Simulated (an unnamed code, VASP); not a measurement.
# Two plane-wave programs on MgSc

File INCAR:

```
PREC = Accurate
ENCUT = 520
EDIFF = 1E-7
ISMEAR = 0
SIGMA = 0.15
LREAL = False
LASPH = True
NELM = 100
ALGO = Normal
ISIF = 2
LWAVE = False
LCHARG = True
LELF = True
LVHAR = True
NBANDS = 14
```

File KPOINTS:

```
regular mesh
0
Gamma
  14 14 14
```

POSCAR

```
MgSc
1.0
    3.5964512400      0.0000000000      0.0000000000
    0.0000000000      3.5964512400      0.0000000000
    0.0000000000      0.0000000000      3.5964512400
Mg Sc
1 1
Direct
    0.0000000000      0.0000000000      0.0000000000
    0.5240799985      0.5240799985      0.5240799985
```

Input for the unnamed code:

```yaml
crystal:
  lattice:
    - [3.59645124, 0.0, 0.0]
    - [0.0, 3.59645124, 0.0]
    - [0.0, 0.0, 3.59645124]
  atoms:
    - { symbol: Mg, position: [0.0, 0.0, 0.0] }
    - { symbol: Sc, position: [0.5240799985, 0.5240799985, 0.5240799985] }
basis:
  ecutwfc: 420
kpoints:
  mp_grid: { grid: [14, 14, 14] }
hamiltonian:
  xc: lda
scf:
  occupations: { method: gaussian, width: 0.15 }
output:
  forces: true
  stress: true
  eigenvalues: true
```

Change from the starting cell: all Sc atoms moved +0.150 Å, as atom 2 along Cartesian [1 1 1].

Alike in both runs: task single point; functional LDA; k mesh 14 × 14 × 14; occupations gaussian, width 0.15 eV; no spin polarisation.

```csv
,VASP,unnamed code
version,VASP 6.6.1,unnamed code
potentials or method,"VASP PAW LDA potentials, release 64 (Mg, Sc_sv), cutoff 520 eV","scalar-relativistic, plane waves, PAW"
valence electrons in the cell,13,21
```

|  | VASP | unnamed code | unnamed code less VASP |
| --- | --- | --- | --- |
| gap on the k mesh at the Fermi level (eV) | none | none | - |
| pressure (GPa) | -3.3 | -3.2 | +0.16 |
| traceless stress, the component that is largest in VASP (GPa) | 0.21 | 0.21 | +0.001 |
| rms of the force components (eV/Å) | 0.312 | 0.310 | -0.0022 |

LDA's correlation is that of Perdew and Zunger in VASP and of Perdew and Wang (1992) in the unnamed code. Atom by atom the forces differ by 0.002 eV/Å (rms over components). A gap of «none» marks a metal or a gap that the smearing closes. VASP's potentials hold 13 valence electrons a cell and the unnamed code's 21, so a difference there can come from the potentials and not from the codes.
